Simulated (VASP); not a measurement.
# HW8C8 in VASP: a series of runs, part 2 of 2

VASP 6.6.1.

## 4. Single point, PBE

File INCAR:

```
SYSTEM = HW8C8
PREC = Accurate
ENCUT = 520
EDIFF = 1E-6
ISMEAR = -1
SIGMA = 0.05
LREAL = Auto
LASPH = .TRUE.
NELM = 60
ALGO = Normal
ISIF = 2
LWAVE = .FALSE.
LCHARG = .FALSE.
GGA = PE
NBANDS = 86
```

File KPOINTS:

```
regular mesh
0
G
  2 2 1
  0 0 0
```

File POSCAR:

```
HW8C8
1.0
    5.7958000000      0.0000000000      0.0000000000
    0.0000000000      5.6578000000      0.0000000000
    0.0000000000      0.0000000000     17.1827580000
W C H
8 8 1
Direct
    0.0000000000      0.0000000000      0.0581978749
    0.2549777425     -0.0058680052      0.1981637639
    0.0000000000      0.5000000000      0.0581978749
    0.2604644743      0.4920110290      0.1988155801
    0.5000000000      0.0000000000      0.0581978749
    0.7553400738     -0.0025981830      0.2063638445
    0.5000000000      0.5000000000      0.0581978749
    0.7450395114      0.4816889957      0.2023132724
   -0.0011560095      0.2684965888      0.1561099796
    0.3519100038      0.2833610237      0.2948711726
    0.0063149177      0.7488953303      0.1401404827
    0.0334380068      0.7427268550      0.2595799813
    0.5036060596      0.2547633356      0.1452386165
    0.5273991511      0.1387111598      0.2894762296
    0.5159943407      0.7487716073      0.1504997044
    0.8250802305      0.7258475026      0.2956161054
   -0.2173815522      0.7603485454      0.3572534747
```

The run is started by

```bash
cat potpaw_PBE.64/W_sv/POTCAR potpaw_PBE.64/C/POTCAR potpaw_PBE.64/H/POTCAR > POTCAR
mpirun -np 1 vasp_std > vasp.out
```

It took 6.5 min on 1 thread of Intel Xeon Platinum 8488C (Sapphire Rapids), shared host; peak memory 0.59 GiB.

Results (log left out):

```yaml
Free_energy: -163.9472 eV
Largest_force: 2.428 eV/Å
Band_gap_on_the_k_mesh: zero (an odd number of electrons rules out a gap without spin polarisation)
```

Forces in eV/Å, atoms in the order of the input:
```
W    0.087  0.863  0.119
W    0.674  0.355 -0.018
W   -0.249 -0.812 -0.254
W   -0.691  1.874 -0.339
W    0.347  0.278  0.560
W   -0.252 -0.390 -0.690
W    0.157  0.157  0.094
W   -0.081  0.753  0.560
C    0.202 -2.202 -1.003
C    0.525 -0.637  0.023
C   -0.074 -0.039  1.231
C    1.148  0.308 -0.141
C    0.115 -1.003 -0.147
C    0.050  0.658 -0.356
C   -0.636  0.066 -0.030
C   -1.293  0.046  0.899
H   -0.028 -0.277 -0.508
```

Levels at points of the mesh, in eV from the Fermi level:
| k point | band 70 | band 71 | band 72 | band 73 | band 74 | band 75 |
| --- | --- | --- | --- | --- | --- | --- |
| (0.00, 0.00, 0.00) | -0.31 | -0.12 | 0.12 | 0.39 | 0.62 | 0.79 |
| (0.50, 0.00, 0.00) | -0.41 | -0.13 | -0.09 | -0.02 | 0.09 | 0.43 |
| (0.00, 0.50, 0.00) | -0.60 | -0.46 | -0.06 | 0.01 | 0.22 | 0.61 |
| (0.50, 0.50, 0.00) | -0.83 | -0.66 | -0.40 | -0.28 | -0.11 | 0.03 |

Caveat: the k points lie up to 0.56 Å⁻¹ apart, too coarse for converged energies and pressures of a metal; there is no dipole correction, which matters where the two faces differ; spin-orbit coupling is left out, which moves the levels of the heavy elements; an odd number of electrons without spin polarisation forces a metal; a magnetic or distorted state may lie lower.

## 5. Single point, PBE

File INCAR:

```
PREC = Accurate
ENCUT = 520
EDIFF = 1E-7
ISMEAR = -1
SIGMA = 0.05
LREAL = Auto
LASPH = True
NELM = 60
ALGO = Normal
ISIF = 2
LWAVE = False
LCHARG = True
GGA = PE
LELF = True
LVHAR = True
NBANDS = 86
```

File KPOINTS:

```
Automatic mesh
0
Gamma
  2 2 1
```

File POSCAR:

```
HW8C8
1.0
    5.7958000000      0.0000000000      0.0000000000
    0.0000000000      5.6578000000      0.0000000000
    0.0000000000      0.0000000000     17.1827580000
W C H
8 8 1
Direct
    0.0000000000      0.0000000000      0.0581978749
    0.2508713206      0.0085722366      0.2034364914
    0.0000000000      0.5000000000      0.0581978749
    0.2685392871      0.5070698858      0.1991705872
    0.5000000000      0.0000000000      0.0581978749
    0.7528900238     -0.0149174591      0.1990367321
    0.5000000000      0.5000000000      0.0581978749
    0.7438489941      0.4813531761      0.2026042618
    0.0001380310      0.2707236028      0.1581643645
    0.4076055074      0.3168722825      0.2930030208
    0.0100245005      0.7417193962      0.1488992629
    0.0314710653      0.7454134116      0.2636945710
    0.4901825460      0.2623457881      0.1440630195
    0.5796611339      0.1751564212      0.2786805238
    0.4945822837      0.7622397398      0.1513552132
    0.8048414369      0.7258121531      0.2952785577
   -0.2471789917      0.7489483545      0.3572883934
```

The run is started by

```bash
cat potpaw_PBE.64/W_sv/POTCAR potpaw_PBE.64/C/POTCAR potpaw_PBE.64/H/POTCAR > POTCAR
mpirun -np 1 vasp_std > vasp.out
```

Wall time 8.2 min (1 thread of Intel Xeon Platinum 8488C (Sapphire Rapids), shared host); peak memory 0.59 GiB.

Results (log left out):

```yaml
Free_energy: -163.8584 eV
Largest_force: 2.378 eV/Å
Band_gap_on_the_k_mesh: zero (an odd number of electrons rules out a gap without spin polarisation)
```

Forces in eV/Å, atoms in the order of the input:
```
W    0.153  0.308  1.107
W    0.928 -0.282 -0.893
W   -0.161 -0.367  0.594
W   -2.006  0.311  0.551
W    0.063  0.462  0.349
W    0.261  0.504  0.736
W    0.004  1.021 -0.266
W   -0.637  0.595  0.556
C    0.647 -1.949 -1.198
C   -0.044  0.524  0.118
C   -0.333  0.895 -0.777
C   -0.424  0.395  0.119
C    0.848 -1.517 -0.497
C   -0.344 -0.366  0.932
C    0.357 -0.594 -0.581
C    0.530  0.168  0.013
H    0.156 -0.109 -0.863
```

Levels at points of the mesh, in eV from the Fermi level:
```
           k point  band 70  band 71  band 72  band 73  band 74  band 75  band 76  band 77
(0.00, 0.00, 0.00)    -0.28    -0.05     0.15     0.32     0.68     0.82     1.33     1.49
(0.50, 0.00, 0.00)    -0.51    -0.15    -0.09    -0.07     0.07     0.52     0.86     1.01
(0.00, 0.50, 0.00)    -0.59    -0.36    -0.15    -0.02     0.18     0.48     0.83     0.89
(0.50, 0.50, 0.00)    -0.83    -0.51    -0.40    -0.22    -0.07     0.20     0.48     0.52
```

Caveat: the k points lie up to 0.56 Å⁻¹ apart, too coarse for converged energies and pressures of a metal; there is no dipole correction, which matters where the two faces differ; spin-orbit coupling is left out, which moves the levels of the heavy elements; an odd number of electrons without spin polarisation forces a metal; a magnetic or distorted state may lie lower.

## 6. Summary

| cell | gap on the mesh (eV) | largest force (eV/Å) |
| --- | --- | --- |
| as given, atomic positions A | none | 0.63 |
| as given, atomic positions B | none | 2.60 |
| as given, atomic positions C | none | 2.43 |
| as given, atomic positions D | none | 2.38 |

Alike in all rows: task single point; level PBE; potentials or basis VASP PAW PBE potentials, release 64 (W_sv, C, H); no spin polarisation; k mesh 2 × 2 × 1; cutoff (eV) 520; smearing fermi-dirac 0.05 eV.

Caveats: all runs use coarse meshes; there is no dipole correction, which matters where the two faces differ; spin-orbit coupling is left out, which moves the levels of the heavy elements; an odd number of electrons without spin polarisation forces a metal; a magnetic or distorted state may lie lower.

Absolute energies hang on the potentials; compare differences alone.
